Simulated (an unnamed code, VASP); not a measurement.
Two plane-wave programs on CoO

File INCAR:

```
SYSTEM = CoO
PREC = Accurate
ENCUT = 600
EDIFF = 1E-6
ISMEAR = -1
SIGMA = 0.05
LREAL = .False.
LASPH = .True.
NELM = 150
ALGO = Normal
ISIF = 3
LWAVE = .False.
LCHARG = .False.
ISPIN = 2
MAGMOM = 2 0
LORBIT = 11
LMAXMIX = 4
GGA = PS
IBRION = 2
NSW = 60
EDIFFG = -0.01
```

Contents of KPOINTS:

```
regular mesh
0
Gamma
  12 12 12
  0 0 0
```

The input POSCAR:

```
CoO
1.0
   -1.5080000000      1.5080000000      2.1072475377
    1.5080000000     -1.5080000000      2.1072475377
    1.5080000000      1.5080000000     -2.1072475377
Co O
1 1
Direct
    0.0000000000      0.0000000000      0.0000000000
    0.5000000000      0.5000000000      0.0000000000
```

File input.yaml:

```yaml
crystal:
  lattice:
    - [-1.508, 1.508, 2.1072475377]
    - [1.508, -1.508, 2.1072475377]
    - [1.508, 1.508, -2.1072475377]
  atoms:
    - { symbol: Co, position: [0.0, 0.0, 0.0], spin: 2.0 }
    - { symbol: O, position: [0.5, 0.5, 0.0] }
hamiltonian:
  xc: pbesol
  pseudopotentials: { kind: paw }
magnetization:
  spin_polarized: true
kpoints:
  mp_grid: { grid: [12, 12, 12] }
scf:
  occupations: { method: fermi_dirac, width: 0.05 }
output:
  forces: true
  stress: true
  eigenvalues: true
  write_density: true
  write_potential: true
  elf: true
  volumetric_format: npy
relax:
  f_tol: 0.01
  max_steps: 40
  cell: { stress_tol: 0.05 }
```

Alike in both runs: task relaxation of cell and atoms; functional PBEsol; k mesh 12 × 12 × 12; occupations fermi-dirac, width 0.05 eV; collinear spin.

|  | VASP | unnamed code |
| --- | --- | --- |
| version | VASP 6.6.1 | unnamed code |
| potentials or method | VASP PAW PBE potentials, release 64 (Co, O) | unnamed-code PAW |
| plane-wave cutoff (eV) | 600 | 420 |
| valence electrons in the cell | 15 | 23 |

```csv
,VASP,unnamed code,unnamed code less VASP
"gap on the k mesh at the Fermi level, each at its own relaxed structure (eV)",none,none,-
net moment per atom (μB),1.32,1.38,+0.061
size of the moment on the site where the two differ most (μB),0.25,0.29,+0.044
relaxed volume (Å³/atom),8.98,9.06,+0.082
relaxed length of the cell vector where the two differ most in proportion (Å),2.937,2.948,+0.0111
```

VASP's potentials were made for PBE, not for PBEsol. Site moments also hang on the region over which each program counts them. A gap of «none» marks a metal or a gap that the smearing closes. VASP's potentials hold 15 valence electrons a cell and the unnamed code's 23, so a difference there can come from the potentials and not from the codes.

Noted on the unnamed code's run: the plane-wave basis is chosen anew once the cell has moved, so the energies of steps on either side of that aren't comparable.

How long it took:

- unnamed code: 83 s of wall time on 2 threads of an AMD EPYC 7571, started by `dft run input.yaml --threads 2 --pin off --max-ram 5632MiB --backend cpu --events-out ev --progress --plain --runs-dir out`.

Each time is that of a single run on a host shared with other jobs, which can slow it. The unnamed code's time covers its whole relaxation, of 9 steps. The unnamed code was a development build.
